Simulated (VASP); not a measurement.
Input of a VASP 6.6.1 run:

INCAR

```
PREC = Accurate ; ENCUT = 520
EDIFF = 1E-6 ; ISMEAR = 0
SIGMA = 0.05 ; LREAL = Auto
LASPH = T ; NELM = 80
ALGO = Normal ; ISIF = 2
LWAVE = F ; LCHARG = F
GGA = PE ; NBANDS = 55
```

Contents of KPOINTS:

```
Automatic mesh
0
Gamma
  3 3 1
```

Contents of POSCAR:

```
BH7C16
1.0
    5.0487420000      0.0000000000      0.0000000000
    2.5243710000      4.3723390000      0.0000000000
    0.0000000000      0.0000000000     16.6764260000
H C B
7 16 1
Direct
    0.1666667848      0.1666666285      0.0599648870
    0.6666667848      0.1666666285      0.0599648870
    0.1666666285      0.6666667429      0.0599648870
    0.6666666285      0.6666667429      0.0599648870
    1.0039487878     -0.0066037880      0.3470971538
    0.2703556237      0.3051707564      0.4003982028
    0.6930765599     -0.0883252648      0.4225357999
    0.1666667848      0.1666666285      0.1259262626
    0.6666667848      0.1666666285      0.1259262626
    0.1666666285      0.6666667429      0.1259262626
    0.6666666285      0.6666667429      0.1259262626
   -0.1666666285      0.3333332571      0.1568252694
    0.3333333715      0.3333332571      0.1568252694
   -0.1666667848      0.8333333715      0.1568252694
    0.3333332152      0.8333333715      0.1568252694
   -0.1641931485      0.3268461114      0.2533478097
    0.3356830328      0.3301891733      0.2526036454
   -0.1637616697      0.8281732043      0.2513734058
    0.3395080765      0.8255428044      0.2526747638
    0.0074459606     -0.0094743340      0.2811178486
    0.5030538832     -0.0020794362      0.2835526029
    0.0041785373      0.4916851141      0.2678461800
    0.5050808825      0.4901735661      0.2761888549
    0.4964283936      0.0788719722      0.3764346149
```

Potentials or basis: VASP PAW PBE potentials, release 64 (H, C, B).

Command:

```bash
$ cat potpaw_PBE.64/H/POTCAR potpaw_PBE.64/C/POTCAR potpaw_PBE.64/B/POTCAR > POTCAR
$ mpirun -np 1 vasp_std > vasp.out
```

Estimate the largest force.

1.722 eV/Å.

Predict the band gap on the k mesh.

0.31 eV (least direct gap 0.64 eV).

Forces in eV/Å, atoms in the order of the input:
```
H    0.019  0.019 -0.128
H   -0.033  0.029 -0.102
H    0.004 -0.011 -0.137
H    0.013 -0.042 -0.148
H   -0.001 -0.001  0.028
H   -0.019  0.030  0.001
H    0.013  0.019  0.005
C   -0.052 -0.122  1.252
C    0.049 -0.052  1.397
C    0.039  0.035  1.320
C   -0.053  0.034  1.305
C    0.049 -0.237 -1.538
C   -0.170  0.188 -1.703
C   -0.050  0.094 -1.125
C    0.225  0.005 -0.470
C   -0.006 -0.004  0.016
C   -0.005 -0.024 -0.040
C    0.002  0.012  0.008
C    0.008  0.003  0.007
C    0.020 -0.008  0.000
C   -0.004  0.013  0.016
C   -0.004  0.006  0.009
C    0.007  0.021  0.024
B   -0.050 -0.008  0.002
```

Caveat: the k points lie up to 0.48 Å⁻¹ apart; there is no dipole correction, which matters where the two faces differ.

The PBE single point behind this (24 atoms in its input) needed 9.1 min of wall time on one MPI rank of Intel Xeon 8259CL. The host was shared, so the time is rough.
